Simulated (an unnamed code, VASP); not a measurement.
## Y in VASP and in the unnamed code

```xyz
1
Lattice="1.7894 1.0331 2.9223 -1.7894 1.0331 2.9223 0.0000 -2.0663 2.9223" Properties=species:S:1:pos:R:3 pbc="T T T"
Y     0.0000    0.0000    4.3835
```

Alike in both runs: functional PBE; k mesh 18 × 18 × 18; occupations gaussian, width 0.1 eV; no spin polarisation.

The unnamed code relaxed the structure, and its values are those at the end. VASP's run is a single point on that final structure, the one shown.

|  | VASP | unnamed code |
| --- | --- | --- |
| version | VASP 6.6.1 | unnamed code |
| potentials or method | VASP PAW PBE potentials, release 64 (Y_sv) | scalar-relativistic, plane waves, PAW |
| plane-wave cutoff (eV) | 520 | 420 |
| valence electrons in the cell | 11 | 11 |

VASP gave:

- gap on the k mesh at the Fermi level (eV): none
- pressure (GPa): -0.1

**Question.** Which values does the unnamed code return?

**Answer.** gap on the k mesh at the Fermi level (eV): none; pressure (GPa): 0.0.

A gap of «none» marks a metal or a gap that the smearing closes.

Time and hardware:

- unnamed code: 33 s of wall time on 1 thread of an Intel Xeon at 2.7 GHz, started by `dft run input.yaml --threads 1 --pin off --max-ram 2560MiB --backend cpu --events-out ev --progress --plain --runs-dir out`.

Each time is that of a single run on a host shared with other jobs, which can slow it. The unnamed code's time covers its whole relaxation, of 4 steps. The unnamed code was a development build. These times show the scale of the cost.
